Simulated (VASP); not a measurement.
A run of VASP 6.6.1 is set up as follows.

POSCAR

```
GaP
1.0
   -0.0000073255     -2.7263609808     -2.7262290809
   -2.7263204405     -0.0000286375     -2.7262077689
    2.7231990777      2.7231756819     -5.4492655374
Ga P
2 2
Direct
    0.4997926240      0.5002271382      0.4999383796
    0.0002444539     -0.0001823902     -0.0000529790
    0.3751905352      0.3747926326      0.8750477657
    0.8747723870      0.8751626194      0.3750668337
```

The input INCAR.step1:

```
PREC = Accurate ; ENCUT = 550
ISMEAR = 0 ; SIGMA = 0.05
LREAL = False ; LASPH = True
NELM = 120 ; NBANDS = 26
GGA = PE ; ALGO = Normal
EDIFF = 1E-5 ; LWAVE = True
LCHARG = False ; GGA_COMPAT = False
```

The input INCAR.step2:

```
PREC = Accurate ; ENCUT = 550
EDIFF = 1E-6 ; ISMEAR = 0
SIGMA = 0.05 ; LREAL = False
LASPH = True ; NELM = 120
ALGO = Normal ; ISIF = 2
LWAVE = False ; LCHARG = False
METAGGA = R2SCAN ; LMIXTAU = True
NBANDS = 26 ; ISTART = 1
GGA_COMPAT = False
```

File KPOINTS:

```
Automatic mesh
0
Gamma
  6 6 6
```

Potentials or basis: VASP PAW PBE potentials, release 64 (Ga_d, P).

The run is started by

```console
$ cat potpaw_PBE.64/Ga_d/POTCAR potpaw_PBE.64/P/POTCAR > POTCAR
$ cp INCAR.step1 INCAR
$ mpirun -np 1 vasp_std > vasp.out
$ cp INCAR.step2 INCAR
$ mpirun -np 1 vasp_std > vasp.out
```

(1) What does it give for the band gap on the k mesh?

(2) Predict the pressure.

## Answers

(1) 1.91 eV.

(2) 0.0 GPa.

Caveat: the PAW data sets were made with another functional, which shifts forces and pressure a little.

Cost: the r2SCAN single point behind this (4 atoms in its input) took 26 min of wall time on one MPI rank of Intel Xeon 8259CL. The host was shared with other jobs.
